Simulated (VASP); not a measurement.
# Pt7Se16 (a cell with a defect) in VASP: single point with PBE

Aim: the single point of Pt7Se16 (a cell with a defect) with PBE.

All numbers are computed with VASP 6.6.1; they aren't measurements. Logs are shortened: lines on timing, memory, paths and dates and some standing lists are left out, and cuts for length are marked.

## (1) The cell of the first run

The cell holds a defect, 23 atoms: a = 7.571 Å, b = 7.571 Å, c = 10.219 Å, α = 90.00°, β = 90.00°, γ = 120.00°.

## (2) Single point, PBE

INCAR reads:

```
SYSTEM = Pt7Se16
PREC     = Accurate       ! precision mode
ENCUT    = 400            ! plane-wave cutoff, eV
EDIFF    = 1E-6           ! SCF threshold, eV
ISMEAR   = 1              ! smearing method
SIGMA    = 0.15           ! smearing width, eV
LREAL    = .False.        ! projectors in reciprocal space
LASPH    = .True.         ! aspherical terms in the spheres
NELM     = 120            ! most SCF steps
ALGO     = Normal         ! electronic algorithm
ISIF     = 2              ! what is computed and relaxed
LWAVE    = .False.        ! write WAVECAR
LCHARG   = .False.        ! write CHGCAR
GGA      = PE             ! functional
NBANDS   = 100            ! bands
GGA_COMPAT= .False.
```

KPOINTS reads:

```
regular mesh
0
Gamma
  2 2 2
  0 0 0
```

POSCAR reads:

```
Pt7Se16
1.0
    7.5714369000      0.0000005200      0.0000000000
   -3.7857180000      6.5570569600      0.0000000000
    0.0000000000      0.0000000000     10.2189400000
Se Pt
16 7
Direct
    0.1682648077      0.2852630264      0.0959274641
    0.3418902598      0.1673094849      0.3724351058
    0.1702549604      0.3390610948      0.6248772378
    0.2820537229      0.1706315593      0.9050551231
    0.1300754045      0.8007386491      0.1219284975
    0.3332878300      0.6646112506      0.3735732865
    0.1799821685      0.8407334175      0.6302972715
    0.3538772343      0.6885616281      0.8788889063
    0.6867431178      0.3559652840      0.1201176443
    0.8439745640      0.1770499430      0.3674480915
    0.6679907140      0.3305326865      0.6243137742
    0.7991412292      0.1315880874      0.8773262197
    0.6257174239      0.8443296602      0.1430146375
    0.8388896378      0.6702931804      0.3753045815
    0.6733339726      0.8358342292      0.6222754023
    0.8424504215      0.6273412885      0.8549340734
   -0.0851859685     -0.0836998914     -0.0006503610
    0.0078175041      0.0046732850      0.4987980162
    0.0132903143      0.4761785679     -0.0111898103
    0.0042722833      0.5051589483      0.5019087107
    0.4741098226      0.0154976164      0.0100949805
    0.5083705122      0.0015189338      0.4956446559
    0.5042314669      0.5010195516      0.4988217956
```

Potentials or basis: VASP PAW PBE potentials, release 64 (Se, Pt).

On the command line:

```bash
cat potpaw_PBE.64/Se/POTCAR potpaw_PBE.64/Pt/POTCAR > POTCAR
mpirun -np 1 vasp_std > vasp.out
```

OUTCAR:

```text
SYSTEM = Pt7Se16
   PREC = Accurate
   ENCUT = 400
   EDIFF = 1E-6
   ISMEAR = 1
   LREAL = .False.
   LASPH = .True.
   NELM = 120
   ISIF = 2
   GGA = PE

 ion  position               nearest neighbor table
   1  0.168  0.285  0.096-   4 2.46  19 2.52  17 2.66
   2  0.342  0.167  0.372-  22 2.52  23 2.54  18 2.54
   3  0.170  0.339  0.625-  20 2.51  23 2.54  18 2.54
   4  0.282  0.171  0.905-   1 2.46  21 2.52  17 2.65
   5  0.130  0.801  0.122-  17 2.53  19 2.55  21 2.55
   6  0.333  0.665  0.374-  20 2.53  22 2.54  23 2.54
   7  0.180  0.841  0.630-  22 2.56  20 2.56  18 2.58
   8  0.354  0.689  0.879-  19 2.52  21 2.55
   9  0.687  0.356  0.120-  21 2.52  19 2.55
  10  0.844  0.177  0.367-  20 2.55  22 2.56  18 2.58
  11  0.668  0.331  0.624-  22 2.53  20 2.54  23 2.54
  12  0.799  0.132  0.877-  17 2.53  19 2.55  21 2.55
  13  0.626  0.844  0.143-  17 2.46  21 2.52
  14  0.839  0.670  0.375-  20 2.52  18 2.53  23 2.53
  15  0.673  0.836  0.622-  22 2.52  18 2.53  23 2.53
  16  0.842  0.627  0.855-  17 2.46  19 2.52
  17  0.915  0.916  0.999-  13 2.46  16 2.46  12 2.53   5 2.53   4 2.65   1 2.66
  18  0.008  0.005  0.499-  14 2.53  15 2.53   2 2.54   3 2.54  10 2.58   7 2.58
  19  0.013  0.476  0.989-  16 2.52   8 2.52   1 2.52   9 2.55   5 2.55  12 2.55
  20  0.004  0.505  0.502-   3 2.51  14 2.52   6 2.53  11 2.54  10 2.55   7 2.56
  21  0.474  0.015  0.010-  13 2.52   9 2.52   4 2.52   5 2.55   8 2.55  12 2.55
  22  0.508  0.002  0.496-   2 2.52  15 2.52  11 2.53   6 2.54   7 2.56  10 2.56
  23  0.504  0.501  0.499-  14 2.53  15 2.53  11 2.54   6 2.54   3 2.54   2 2.54

  LATTYP: Found a hexagonal cell.
 ALAT       =     7.5714369000
 C/A-ratio  =     1.3496698361

  Lattice vectors:

 A1 = (   7.5714369000,   0.0000005200,   0.0000000000)
 A2 = (  -3.7857180000,   6.5570569600,   0.0000000000)
 A3 = (   0.0000000000,   0.0000000000,  10.2189400000)

Analysis of symmetry for initial positions (statically):
=====================================================================
 Subroutine PRICEL returns:
 Original cell was already a primitive cell.

 Routine SETGRP: Setting up the symmetry group for a
 hexagonal supercell.

 Subroutine GETGRP returns: Found  1 space group operations
 (whereof  1 operations were pure point group operations)
 out of a pool of 24 trial point group operations.

The static configuration has the point symmetry C_1 .

Analysis of symmetry for dynamics (positions and initial velocities):
=====================================================================
 Subroutine PRICEL returns:
 Original cell was already a primitive cell.

 Routine SETGRP: Setting up the symmetry group for a
 hexagonal supercell.

 Subroutine GETGRP returns: Found  1 space group operations
 (whereof  1 operations were pure point group operations)
 out of a pool of 24 trial point group operations.

The dynamic configuration has the point symmetry C_1 .

 Subroutine INISYM returns: Found  1 space group operations
 (whereof  1 operations are pure point group operations),
 and found     1 'primitive' translations

----------------------------------------------------------------------------------------

                                     Primitive cell

  volume of cell :     507.3330

  direct lattice vectors                    reciprocal lattice vectors
     7.571436900  0.000000520  0.000000000     0.132075321  0.076253710  0.000000000
    -3.785718000  6.557056960  0.000000000    -0.000000010  0.152507438  0.000000000
     0.000000000  0.000000000 10.218940000     0.000000000  0.000000000  0.097857508

  length of vectors
     7.571436900  7.571436901 10.218940000     0.152507438  0.152507438  0.097857508

  position of ions in fractional coordinates (direct lattice)
     0.168264808  0.285263026  0.095927464
     0.341890260  0.167309485  0.372435106
     0.170254960  0.339061095  0.624877238
     0.282053723  0.170631559  0.905055123
     0.130075404  0.800738649  0.121928498
     0.333287830  0.664611251  0.373573286
[... 15 lines left out ...]
     0.508370512  0.001518934  0.495644656
     0.504231467  0.501019552  0.498821796

  ion indices of the primitive-cell ions
   primitive index   ion index
                 1           1
                 2           2
                 3           3
                 4           4
                 5           5
                 6           6
[... 15 lines left out ...]
                22          22
                23          23

----------------------------------------------------------------------------------------

 KPOINTS: regular mesh

Automatic generation of k-mesh.
 Grid dimensions read from file:
 generate k-points for:    2    2    2

 Generating k-lattice:

  Cartesian coordinates                     Fractional coordinates (reciprocal lattice)
     0.066037661  0.038126855  0.000000000     0.500000000 -0.000000000  0.000000000
    -0.000000005  0.076253719  0.000000000    -0.000000000  0.500000000  0.000000000
     0.000000000  0.000000000  0.048928754     0.000000000  0.000000000  0.500000000

  Length of vectors
     0.076253719  0.076253719  0.048928754

  Shift w.r.t. Gamma in fractional coordinates (k-lattice)
     0.000000000  0.000000000  0.000000000

 Subroutine IBZKPT returns following result:
 ===========================================

 Found      8 irreducible k-points:

 Following reciprocal coordinates:
            Coordinates               Weight
  0.000000  0.000000  0.000000      1.000000
  0.500000  0.000000  0.000000      1.000000
  0.000000  0.500000  0.000000      1.000000
  0.500000  0.500000  0.000000      1.000000
  0.000000  0.000000  0.500000      1.000000
  0.500000  0.000000  0.500000      1.000000
  0.000000  0.500000  0.500000      1.000000
  0.500000  0.500000  0.500000      1.000000
   k-points           NKPTS =      8   k-points in BZ     NKDIM =      8   number of bands    NBANDS=    100
   number of dos      NEDOS =    301   number of ions     NIONS =     23
   total plane-waves  NPLWV = 175000
   dimension x,y,z NGX =    50 NGY =   50 NGZ =   70
   dimension x,y,z NGXF=   100 NGYF=  100 NGZF=  140
   ions per type =              16   7
   NGX,Y,Z   is equivalent  to a cutoff of  10.98, 10.98, 11.39 a.u.
   NGXF,Y,Z  is equivalent  to a cutoff of  21.96, 21.96, 22.78 a.u.
 SYSTEM =  Pt7Se16
   PREC   = accura    normal or accurate (medium, high low for compatibility)
   ISTART =      0    job   : 0-new  1-cont  2-samecut
   ICHARG =      2    charge: 1-file 2-atom 10-const
   ISPIN  =      1    spin polarized calculation?
   LNONCOLLINEAR =      F non collinear calculations
   LSORBIT =      F    spin-orbit coupling
   LASPH  =      T    aspherical Exc in radial PAW
   ENCUT  =  400.0 eV  29.40 Ry    5.42 a.u.  12.35 12.35 16.66*2*pi/ulx,y,z
   NELM   =    120;   NELMIN=  2; NELMDL= -5     # of ELM steps
   EDIFF  = 0.1E-05   stopping-criterion for ELM
   LREAL  =      F    real-space projection
[... 7 lines left out ...]
   TEBEG  =    0.0;   TEEND  =   0.0 temperature during run
   PSTRESS=    0.0 pullay stress
   NELECT =     166.0000    total number of electrons
   NUPDOWN=      -1.0000    fix difference up-down
   EMIN   =  10.00;   EMAX   =-10.00  energy-range for DOS
   EFERMI =   0.00;   METHOD = LEGACY
   ISMEAR =     1;   SIGMA  =   0.15  broadening in eV -4-tet -1-fermi 0-gaus
   EFERMI_NEDOS =   21; number of points for ismear=-14 and -15
   IALGO  =     38    algorithm
   IMIX   =      4    mixing-type and parameters
     AMIX     =   0.40;   BMIX     =  1.00
     AMIX_MAG =   1.60;   BMIX_MAG =  1.00
  volume/ion in A,a.u.               =      22.06       148.85
  Fermi-wavevector in a.u.,A,eV,Ry     =   1.128097  2.131794 17.314816  1.272603
  Thomas-Fermi vector in A             =   2.264786
   LORBIT       =      0    0 simple, 1 ext, 2 COOP (PROOUT), +10 PAW based schemes
   GGA     = PE    functional components
   LHFCALC =     F    Hartree Fock is set to
   AEXX    =    0.0000 exact exchange contribution
   IVDW    =     0    specifies the selected vdW correction
   LEPSILON=     F    determine dielectric tensor
   LRPA    =     F    only Hartree local field effects (RPA)
 non-spin polarized calculation
 Methfessel and Paxton  Order N= 1 SIGMA  =   0.15
  energy-cutoff  :      400.00
  volume of cell :      507.33
 maximum number of plane-waves:      9274
 NGX is ok and might be reduce to    50

 number of electron     165.9999996 magnetization

 Free energy of the ion-electron system (eV)
  ---------------------------------------------------
  ext. energy  EPLUGINS =         0.00000000
  ---------------------------------------------------
  free energy    TOTEN  =      -104.50750237 eV

  energy without entropy =     -104.49463180  energy(sigma->0) =     -104.50321218

 E-fermi :   5.1379     XC(G=0): -10.1903

 val. band max:        5.1341206161   @ k =   0.0000   0.5000   0.0000
 cond. band min:       5.2176022380   @ k =   0.0000   0.0000   0.0000
 fundamental gap:      0.0834816219
 Fermi energy:         5.1379145868

 k-point     1 :       0.0000    0.0000    0.0000
  band No.  band energies     occupation
      1     -10.0617      2.00000
      2      -9.5501      2.00000
      3      -8.7852      2.00000
      4      -8.4274      2.00000
      5      -8.2887      2.00000
      6      -8.2681      2.00000
[... 87 lines left out ...]
     94       6.8667     -0.00000
     95       7.2124     -0.00000

 k-point     2 :       0.5000    0.0000    0.0000
  band No.  band energies     occupation
      1      -9.8652      2.00000
      2      -9.2243      2.00000
      3      -9.0201      2.00000
      4      -8.6489      2.00000
      5      -8.5965      2.00000
      6      -8.3845      2.00000
[... 577 lines left out ...]
     94       6.8459     -0.00000
     95       6.9141     -0.00000

 k-point     8 :       0.5000    0.5000    0.5000
  band No.  band energies     occupation
      1      -9.7990      2.00000
      2      -9.1139      2.00000
      3      -9.1024      2.00000
      4      -9.0445      2.00000
      5      -8.5142      2.00000
      6      -8.3294      2.00000
[... 87 lines left out ...]
     94       6.7550     -0.00000
     95       6.8031     -0.00000
 [bands above 95 left out]

------------------------ aborting loop because EDIFF is reached ----------------------------------------

  FORCE on cell =-STRESS in cart. coord.  units (eV):
  Direction    XX          YY          ZZ          XY          YZ          ZX
  --------------------------------------------------------------------------------------
  -------------------------------------------------------------------------------------
  Total       -0.9346600     -0.2077076      1.3589756      0.8666933     -0.8649579      1.0959356
  in kB       -2.9516924     -0.6559487      4.2916976      2.7370510     -2.7315704      3.4610071
  external PRESSURE =       0.2280189 kB  Pullay stress =       0.0000000 kB

 VOLUME and BASIS-vectors are now :
 -----------------------------------------------------------------------------
  energy-cutoff  :      400.00
  volume of cell :      507.33
      direct lattice vectors                 reciprocal lattice vectors
     7.571436900  0.000000520  0.000000000     0.132075321  0.076253710  0.000000000
    -3.785718000  6.557056960  0.000000000    -0.000000010  0.152507438  0.000000000
     0.000000000  0.000000000 10.218940000     0.000000000  0.000000000  0.097857508

 POSITION                                       TOTAL-FORCE (eV/Angst)
 -----------------------------------------------------------------------------------
      0.19408      1.87049      0.98028        -0.244928     -0.211172      0.006937
      1.95521      1.09706      3.80589        -0.036651     -0.008495      0.026511
      0.00548      2.22324      6.38558         0.006944     -0.054260      0.001435
      1.48959      1.11884      9.24870        -0.011044     -0.300308     -0.044355
     -2.04651      5.25049      1.24598         0.180267     -0.100460      0.176829
      0.00744      4.35789      3.81752         0.010797      0.045408      0.046101
[... 15 lines left out ...]
      3.84334      0.00996      5.06496        -0.039760     -0.009744      0.045160
      1.92104      3.28521      5.09743        -0.015523     -0.003828     -0.001570
 -----------------------------------------------------------------------------------
    total drift:                                0.000286      0.000148     -0.000159

  FREE ENERGIE OF THE ION-ELECTRON SYSTEM (eV)
  ---------------------------------------------------
  free  energy   TOTEN  =      -104.5075023688 eV

  energy  without entropy=     -104.4946318041  energy(sigma->0) =     -104.50321218
```

Run time: 8.9 min. Hardware: 1 thread of Oxide Virtual Turin-like, shared host; peak memory 0.49 GiB.

What came out:

```yaml
Free_energy: -104.5075 eV
Pressure: 0.0 GPa
Largest_force: 2.254 eV/Å
Band_gap_on_the_k_mesh: zero (bands 83 and 84 overlap by 0.15 eV)
```

Forces on the atoms (eV/Å):
```
Se  -0.245 -0.211  0.007
Se  -0.037 -0.008  0.027
Se   0.007 -0.054  0.001
Se  -0.011 -0.300 -0.044
Se   0.180 -0.100  0.177
Se   0.011  0.045  0.046
Se  -0.003 -0.083  0.065
Se  -0.372 -0.151 -0.144
Se   0.049 -0.412  0.153
Se  -0.079 -0.047 -0.073
Se   0.012  0.031 -0.057
Se  -0.189  0.118 -0.211
Se   0.227 -0.475 -0.432
Se  -0.013 -0.013 -0.001
Se   0.000 -0.006  0.016
Se  -0.500 -0.026  0.429
Pt   1.116  1.958  0.023
Pt  -0.023 -0.006  0.000
Pt  -0.185 -0.032  0.044
Pt   0.023 -0.027 -0.030
Pt   0.087 -0.187 -0.037
Pt  -0.040 -0.010  0.045
Pt  -0.016 -0.004 -0.002
```

Caveat: the k points lie up to 0.48 Å⁻¹ apart; spin-orbit coupling is left out, which moves the levels of the heavy elements.

The gap in the log of VASP goes by the Fermi energy; the results here count the filled bands.